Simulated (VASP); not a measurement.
Wanted: the native input for a VASP 6.6.1 run.

```yaml
Task: single point
Functional: PBE
Potentials_or_basis: VASP PAW PBE potentials, release 64 (Si, N)
Cutoff: 520 eV
k_mesh: 1 × 1 × 1
Occupations: fermi-dirac, width 0.01 eV
Spin: no spin polarisation
Dipole_correction: no
Further_INCAR_settings: ALGO = Normal; EDIFF = 1e-06; NBANDS = 81
```

The structure of Si11N16 (a cell with a defect) (vacancy hop of Si in the basal plane) lies in POSCAR:

```
Si11N16
1.0
    7.6639217100      0.0000000000      0.0000000000
   -3.8319608600      6.6371509000      0.0000000000
    0.0000000000      0.0000000000      5.8525451500
Si N
11 16
Direct
    0.2301173253      0.8351633229      0.3685916033
    0.4142418337      0.2413975551      0.1297112590
    0.8245197184      0.5972395475      0.1268890681
    0.1801562058      0.4132792883      0.3731494493
    0.5944169037      0.7641590611      0.3753594280
    0.7828193362      0.1719879534      0.1262443913
    0.2198583166      0.8322167272      0.8729735302
    0.5065395644      0.3990658100      0.6339069422
    0.1796550001      0.4130996931      0.8765482142
    0.5903756454      0.7658266441      0.8808208853
    0.7714730507      0.1593161005      0.6246666888
    0.3341101181      0.6769296145      0.3663959773
    0.6755582332      0.3308740502      0.1305421796
    0.9793021808      0.6656553492      0.3595408401
    0.2880195159      0.9806112740      0.1209188450
    0.6714233117      0.7055327008      0.1266090190
    0.3643964724      0.3411872103      0.3754448609
    0.0427463075      0.3206262796      0.1244494457
    0.7227107348      0.0267605789      0.3743356000
    0.3282457714      0.6766415391      0.8811434799
    0.5515925594      0.1938712890      0.6188246151
    0.9663963350      0.6584631065      0.8823421038
    0.3295292811      0.9892842726      0.6213952916
    0.6265049580      0.6653207177      0.6299276478
    0.3661782795      0.3425081084      0.8837326099
    0.0339360590      0.3270911017      0.6250791589
    0.7165735403      0.0284367499      0.8772274059
```

These files were run (other wordings do the same):

INCAR

```
PREC     = Accurate       # precision mode
ENCUT    = 520            # plane-wave cutoff, eV
EDIFF    = 1E-6           # SCF threshold, eV
ISMEAR   = -1             # smearing method
SIGMA    = 0.01           # smearing width, eV
LREAL    = False          # projectors in reciprocal space
LASPH    = True           # aspherical terms in the spheres
NELM     = 120            # most SCF steps
ALGO     = Normal         # electronic algorithm
ISIF     = 2              # what is computed and relaxed
LWAVE    = False          # write WAVECAR
LCHARG   = True           # write CHGCAR
GGA      = PE             # functional
LELF     = True           # ELF
LVHAR    = True         
NBANDS   = 81             # bands
GGA_COMPAT= False
```

KPOINTS

```
regular mesh
0
Gamma
  1 1 1
```

Potentials or basis: VASP PAW PBE potentials, release 64 (Si, N).

Run with:

```sh
$ cat potpaw_PBE.64/Si/POTCAR potpaw_PBE.64/N/POTCAR > POTCAR
$ mpirun -np 1 vasp_gam > vasp.out
```

It gave:

```
Pressure               : -1.3 GPa
Largest force          : 1.778 eV/Å
Band gap on the k mesh : 0.01 eV
```

Caveat: the k points lie up to 1.07 Å⁻¹ apart.

It took 100 s on 1 thread of Intel(R) Xeon(R) Platinum 8259CL CPU @ 2.50GHz (Skylake/Cascade Lake), on a shared host, peak memory 0.39 GiB.
